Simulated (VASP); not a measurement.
Write the native input for VASP 6.6.1 that does the following.

```yaml
Task: relaxation of cell and atoms
Functional: PBE
Potentials_or_basis: VASP PAW PBE potentials, release 64 (Hf_pv, Si, O)
Cutoff: 600 eV
k_mesh: 6 × 6 × 4
Occupations: gaussian, width 0.1 eV
Spin: no spin polarisation
Dipole_correction: no
Further_INCAR_settings: ALGO = Normal; EDIFF = 1e-07; IBRION = 2; EDIFFG = -0.04; NSW = 90; ISIF = 3
```

The structure of Hf3Si2O lies in POSCAR:

```
Hf3Si2O
1.0
    5.3031502400      0.0000000000      0.0000000000
   -2.6515751200      4.5926628300      0.0000000000
    0.0000000000      0.0000000000      4.2781080600
Hf Si O
3 2 1
Direct
    0.5000000000      0.0000000000      0.5000000000
    0.0000000000      0.5000000000      0.5000000000
    0.5000000000      0.5000000000      0.5000000000
    0.3333333300      0.6666666700      0.0000000000
    0.6666666700      0.3333333300      0.0000000000
    0.0000000000      0.0000000000      0.0000000000
```

The cell was generated, and may not be a known phase.

One way to write it, as run:

INCAR

```
PREC = Accurate
ENCUT = 600
EDIFF = 1E-7
ISMEAR = 0
SIGMA = 0.1
LREAL = False
LASPH = True
NELM = 60
ALGO = Normal
ISIF = 3
LWAVE = False
LCHARG = False
GGA = PE
IBRION = 2
NSW = 90
EDIFFG = -0.04
```

KPOINTS

```
regular mesh
0
Gamma
  6 6 4
```

Potentials or basis: VASP PAW PBE potentials, release 64 (Hf_pv, Si, O).

Run with:

```console
$ cat potpaw_PBE.64/Hf_pv/POTCAR potpaw_PBE.64/Si/POTCAR potpaw_PBE.64/O/POTCAR > POTCAR
$ mpirun -np 1 vasp_std > vasp.out
```

Results of the run:

```yaml
Relaxed_volume: 22.18 Å³/atom
Relaxed_cell: a = 6.415 Å, b = 6.415 Å, c = 3.734 Å, α = 90.00°, β = 90.00°, γ = 120.00°
Space_group_after_relaxing_to_0.1_Å: P6/mmm (No. 191)
Energy_gained_by_relaxing: 518.0 meV/atom
Ionic_steps: 11
Pressure_after_relaxing: -0.1 GPa
Band_gap_on_the_k_mesh: zero (bands 22 and 23 overlap by 0.91 eV)
```

Caveat: the k points lie up to 0.42 Å⁻¹ apart in the final cell, too coarse for converged energies and pressures of a metal; the volume moved by over 15 % at a fixed basis, so the end points are rough; spin-orbit coupling is left out, which moves the levels of the heavy elements.

It took 6.9 min on 1 thread of Intel(R) Xeon(R) 6975P-C (Granite Rapids), on a shared host, peak memory 0.29 GiB.
